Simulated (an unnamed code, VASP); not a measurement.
# SnO2 in VASP and in the unnamed code

Contents of INCAR:

```
SYSTEM = SnO2
PREC = Accurate ; ENCUT = 520
EDIFF = 1E-6 ; ISMEAR = 0
SIGMA = 0.05 ; LREAL = .FALSE.
LASPH = .TRUE. ; NELM = 100
ALGO = Normal ; ISIF = 2
LWAVE = .FALSE. ; LCHARG = .FALSE.
NBANDS = 35
```

File KPOINTS:

```
Automatic mesh
0
G
  8 8 8
  0 0 0
```

The input POSCAR:

```
SnO2
1.0
   -1.9861130378      1.9861130378      5.0901677925
    1.9861130378     -1.9861130378      5.0901677925
    1.9861130378      1.9861130378     -5.0901677925
Sn O
2 4
Direct
    0.7500000000      0.2500000000      0.5000000000
    0.0000000000      0.0000000000      0.0000000000
    0.7969975833      0.7969975833      0.0000000000
    0.9530024167      0.4530024167      0.5000000000
    0.2030024167      0.2030024167      0.0000000000
    0.5469975833      0.0469975833      0.5000000000
```

Input for the unnamed code:

```yaml
crystal:
  lattice:
    - [-1.9861130378, 1.9861130378, 5.0901677925]
    - [1.9861130378, -1.9861130378, 5.0901677925]
    - [1.9861130378, 1.9861130378, -5.0901677925]
  atoms:
    - { symbol: Sn, position: [0.75, 0.25, 0.5] }
    - { symbol: Sn, position: [0.0, 0.0, 0.0] }
    - { symbol: O, position: [0.7969975833, 0.7969975833, 0.0] }
    - { symbol: O, position: [0.9530024167, 0.4530024167, 0.5] }
    - { symbol: O, position: [0.2030024167, 0.2030024167, 0.0] }
    - { symbol: O, position: [0.5469975833, 0.0469975833, 0.5] }
basis:
  ecutwfc: 420
kpoints:
  mp_grid: { grid: [8, 8, 8] }
hamiltonian:
  xc: lda
scf:
  occupations: { method: gaussian, width: 0.05 }
output:
  forces: true
  stress: true
  eigenvalues: true
```

Alike in both runs: task single point; functional LDA; k mesh 8 × 8 × 8; occupations gaussian, width 0.05 eV; no spin polarisation.

|  | VASP | unnamed code |
| --- | --- | --- |
| version | VASP 6.6.1 | unnamed code |
| potentials or method | VASP PAW LDA potentials, release 64 (Sn_d, O) | scalar-relativistic, plane waves, PAW |
| plane-wave cutoff (eV) | 520 | 420 |
| valence electrons in the cell | 52 | 52 |

```tsv
	VASP	unnamed code	unnamed code less VASP
gap on the k mesh at the Fermi level (eV)	1.76	1.73	-0.031
least direct gap on the mesh (eV)	2.16	2.13	-0.032
pressure (GPa)	0.9	0.0	-0.93
traceless stress, the component that is largest in VASP (GPa)	0.24	0.00	-0.239
rms of the force components (eV/Å)	0.018	0.000	-0.0179
```

LDA's correlation is that of Perdew and Zunger in VASP and of Perdew and Wang (1992) in the unnamed code. Atom by atom the forces differ by 0.018 eV/Å (rms over components).

Run times:

- unnamed code: 21 s of wall time on 1 thread of an AMD EPYC (Zen 3), started by `dft run input.yaml --threads 1 --pin off --max-ram 2560MiB --backend cpu --events-out ev --progress --plain --runs-dir out`.

Each run was timed once on a host shared with other jobs, which can slow it. A time includes anything else that the run computed. The unnamed code was a development build. These times show the scale of the cost.
